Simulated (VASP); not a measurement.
Set up this calculation in VASP 6.6.1, as the native input.

```yaml
Task: relaxation of cell and atoms
Functional: PBE
Potentials_or_basis: VASP PAW PBE potentials, release 64 (Ta_pv, Ru_pv)
Cutoff: 600 eV
k_mesh: 20 × 20 × 20
Occupations: gaussian, width 0.1 eV
Spin: no spin polarisation
Dipole_correction: no
Further_INCAR_settings: ALGO = Fast; EDIFF = 1e-06; IBRION = 2; EDIFFG = -0.01; NSW = 100; ISIF = 3
```

The structure of TaRu2 lies in POSCAR:

```
TaRu2
1.0
   -1.5655260597      1.5655260597      4.7913998390
    1.5655260597     -1.5655260597      4.7913998390
    1.5655260597      1.5655260597     -4.7913998390
Ta Ru
1 2
Direct
    0.5000000000      0.5000000000      0.0000000000
    0.8460469459      0.8460469459      0.0000000000
    0.1539530541      0.1539530541      0.0000000000
```

These files were run (other wordings do the same):

INCAR

```
PREC = Accurate
ENCUT = 600
EDIFF = 1E-6
ISMEAR = 0
SIGMA = 0.1
LREAL = False
LASPH = True
NELM = 100
ALGO = Fast
ISIF = 3
LWAVE = False
LCHARG = False
GGA = PE
IBRION = 2
NSW = 100
EDIFFG = -0.01
KPAR = 4
```

KPOINTS

```
Automatic mesh
0
Gamma
  20 20 20
```

Potentials or basis: VASP PAW PBE potentials, release 64 (Ta_pv, Ru_pv).

Launch:

```sh
$ cat potpaw_PBE.64/Ta_pv/POTCAR potpaw_PBE.64/Ru_pv/POTCAR > POTCAR
$ mpirun -np 4 vasp_std > vasp.out
```

Results of the run:

The relaxed volume is 15.66 Å³/atom. The relaxed cell is a = 5.277 Å, b = 5.277 Å, c = 5.277 Å, α = 145.47°, β = 145.47°, γ = 49.63°. The space group after relaxing (to 0.1 Å) is I4/mmm (No. 139), the energy gained by relaxing is 0.0 meV/atom and the ionic steps are 6. The pressure after relaxing is 0.0 GPa and the band gap on the k mesh is zero (an odd number of electrons rules out a gap without spin polarisation).

Caveat: spin-orbit coupling is left out, which moves the levels of the heavy elements.

Wall time 25 min on 4 MPI ranks on Oxide Virtual Turin-like Processor (shared host), peak memory 0.91 GiB a rank.
